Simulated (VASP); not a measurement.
Set up this calculation in VASP 6.6.1, as the native input.

```
Task                   : single point
Functional             : PBE
Potentials or basis    : VASP PAW PBE potentials, release 64 (Zr_sv, O)
Cutoff                 : 520 eV
k mesh                 : 8 × 8 × 8
Occupations            : gaussian, width 0.05 eV
Spin                   : no spin polarisation
Dipole correction      : no
Further INCAR settings : ALGO = Normal; EDIFF = 1e-07; NBANDS = 19
```

The structure of ZrO2 lies in POSCAR:

```
ZrO2
1.0
    0.0000000000      2.4336000000      2.7378000000
    2.4336000000      0.0000000000      2.7378000000
    2.4336000000      2.4336000000      0.0000000000
Zr O
1 2
Direct
    0.0000000000      0.0000000000      0.0000000000
    0.2500000000      0.2500000000      0.2500000000
    0.7500000000      0.7500000000      0.7500000000
```

This cell differs from its parent crystal: strain -0.040 along x and y, +0.080 along z.

The input as run:

INCAR

```
PREC     = Accurate       # precision mode
ENCUT    = 520            # plane-wave cutoff, eV
EDIFF    = 1E-7           # SCF threshold, eV
ISMEAR   = 0              # smearing method
SIGMA    = 0.05           # smearing width, eV
LREAL    = F              # projectors in reciprocal space
LASPH    = T              # aspherical terms in the spheres
NELM     = 100            # most SCF steps
ALGO     = Normal         # electronic algorithm
ISIF     = 2              # what is computed and relaxed
LWAVE    = F              # write WAVECAR
LCHARG   = F              # write CHGCAR
GGA      = PE             # functional
NBANDS   = 19             # bands
```

KPOINTS

```
Automatic mesh
0
Gamma
  8 8 8
```

Potentials or basis: VASP PAW PBE potentials, release 64 (Zr_sv, O).

Run with:

```bash
$ cat potpaw_PBE.64/Zr_sv/POTCAR potpaw_PBE.64/O/POTCAR > POTCAR
$ mpirun -np 1 vasp_std > vasp.out
```

It gave:

```
Pressure               : 8.8 GPa
Band gap on the k mesh : 1.95 eV, indirect (least direct gap 2.47 eV)
```

Caveat: the cell differs from its parent crystal (strain -0.040 along x and y, +0.080 along z).

It took 69 s on 1 thread of AMD EPYC 7R13 Processor (Zen 3) (shared host), peak memory 0.14 GiB.
